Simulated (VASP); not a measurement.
A run of VASP 6.6.1:

Contents of INCAR:

```
SYSTEM = Cs2SrSb2
PREC = Accurate
ENCUT = 500
EDIFF = 1E-6
ISMEAR = -1
SIGMA = 0.1
LREAL = .False.
LASPH = .True.
NELM = 120
ALGO = Normal
ISIF = 2
LWAVE = .False.
LCHARG = .True.
GGA = PE
IVDW = 13
LELF = .True.
LVHAR = .True.
NBANDS = 27
GGA_COMPAT = .False.
```

File KPOINTS:

```
Automatic mesh
0
Gamma
  4 4 4
  0 0 0
```

Contents of POSCAR:

```
Cs2SrSb2
1.0
    0.0000000000      5.1845080000      0.0000000000
    5.1845080000      0.0000000000      0.0000000000
    2.5922540000      2.5922540000     -6.2630500000
Cs Sr Sb
2 1 2
Direct
    0.7500000000      0.2500000000      0.5000000000
    0.2500000000      0.7500000000      0.5000000000
    0.0000000000      0.0000000000      0.0000000000
    0.3750000000      0.3750000000      0.2500000000
    0.6250000000      0.6250000000      0.7500000000
```

Potentials or basis: VASP PAW PBE potentials, release 64 (Cs_sv, Sr_sv, Sb).

Run with:

```bash
$ cat potpaw_PBE.64/Cs_sv/POTCAR potpaw_PBE.64/Sr_sv/POTCAR potpaw_PBE.64/Sb/POTCAR > POTCAR
$ mpirun -np 1 vasp_std > vasp.out
```

Hardware: 1 thread of Intel Xeon 8481C, on a shared host.

Q: Estimate the wall time of this run.

A: Wall time 61 s on 1 thread of Intel Xeon 8481C (shared host), peak memory 0.31 GiB. Counts: scf iterations 16, k points 13.
